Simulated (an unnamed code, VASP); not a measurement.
## One calculation of Zr2ZnAs2, two programs

```
Zr Zn As
1.0
    -1.84997    1.84997    7.31898
     1.84997   -1.84997    7.31898
     1.84997    1.84997   -7.31898
Zr Zn As
2 1 2
Direct
  0.39358 0.39358 0.00000
  0.60642 0.60642 0.00000
  0.00000 0.00000 0.00000
  0.75000 0.25000 0.50000
  0.25000 0.75000 0.50000
```

Change from the starting cell: species swapped into the NdSi2Rh2 type (I4/mmm, No. 139).

Alike in both runs: functional PBE; k mesh 5 × 5 × 5; occupations gaussian, width 0.2 eV; no spin polarisation.

The unnamed code relaxed the structure, and its values are those at the end. VASP's run is a single point on that final structure, the one shown.

|  | VASP | unnamed code |
| --- | --- | --- |
| version | VASP 6.6.1 | unnamed code |
| potentials or method | VASP PAW PBE potentials, release 64 (Zr_sv, Zn, As) | scalar-relativistic, plane waves, PAW |
| plane-wave cutoff (eV) | 520 | 420 |
| valence electrons in the cell | 46 | 66 |

|  | VASP | unnamed code | unnamed code less VASP |
| --- | --- | --- | --- |
| gap on the k mesh at the Fermi level (eV) | none | none | - |
| pressure (GPa) | 0.1 | -0.2 | -0.23 |
| rms of the force components (eV/Å) | 0.011 | 0.006 | -0.0045 |

A gap of «none» marks a metal or a gap that the smearing closes. VASP's potentials hold 46 valence electrons a cell and the unnamed code's 66, so a difference there can come from the potentials and not from the codes.

The k mesh is coarse, so the values compare programs but aren't converged.

How long it took:

|  | unnamed code | VASP |
| --- | --- | --- |
| wall time | 243 s | not given |
| run on | 1 thread | 1 core |
| processor | AMD EPYC (Zen 3) | Intel Xeon Platinum 8488C (Sapphire Rapids) |
| launch command | `dft run input.yaml --threads 1 --pin off --max-ram 2560MiB --backend cpu --events-out ev --progress --plain --runs-dir out` | `mpirun -np 1 vasp_std > vasp.out` |

Each run was timed once on a host shared with other jobs, which can slow it. The unnamed code's time covers its whole relaxation, of 15 steps. The unnamed code was a development build. These times show the scale of the cost.
